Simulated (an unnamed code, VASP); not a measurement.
## Ta in VASP and in the unnamed code

```
CELL_PARAMETERS angstrom
-1.65947 1.65947 1.65947
1.65947 -1.65947 1.65947
1.65947 1.65947 -1.65947
ATOMIC_POSITIONS crystal
Ta 0.00000 0.00000 0.00000
```

Alike in both runs: functional PBE; k mesh 18 × 18 × 18; occupations gaussian, width 0.1 eV; no spin polarisation.

The unnamed code relaxed the structure, and its values are those at the end. VASP's run is a single point on that final structure, the one shown.

|  | VASP | unnamed code |
| --- | --- | --- |
| version | VASP 6.6.1 | unnamed code |
| potentials or method | VASP PAW PBE potentials, release 64 (Ta_pv) | scalar-relativistic, plane waves, PAW |
| plane-wave cutoff (eV) | 500 | 420 |
| valence electrons in the cell | 11 | 13 |

```tsv
	VASP	unnamed code	unnamed code less VASP
gap on the k mesh at the Fermi level (eV)	none	none	-
pressure (GPa)	0.1	0.0	-0.06
```

A gap of «none» marks a metal or a gap that the smearing closes. The functional is the same, so the differences come from potentials, cutoffs and numerics. VASP's potentials hold 11 valence electrons a cell and the unnamed code's 13, so a difference there can come from the potentials and not from the codes.

Neither program's run includes spin-orbit coupling.

Run times:

|  | VASP | unnamed code |
| --- | --- | --- |
| wall time | not given | 5.3 s |
| run on | 1 core | 2 threads |
| processor | Intel Xeon 8259CL | AMD EPYC 7R13 (Zen 3) |
| launch command | `mpirun -np 1 vasp_std > vasp.out` | `dft run input.yaml --threads 2 --pin off --max-ram 32768MiB --backend cpu --events-out ev --progress --plain --runs-dir out` |

Each time is that of a single run on a shared host, so it is rough. The unnamed code's time covers its whole relaxation, of 5 steps. The unnamed code was a development build. These times show the scale of the cost.
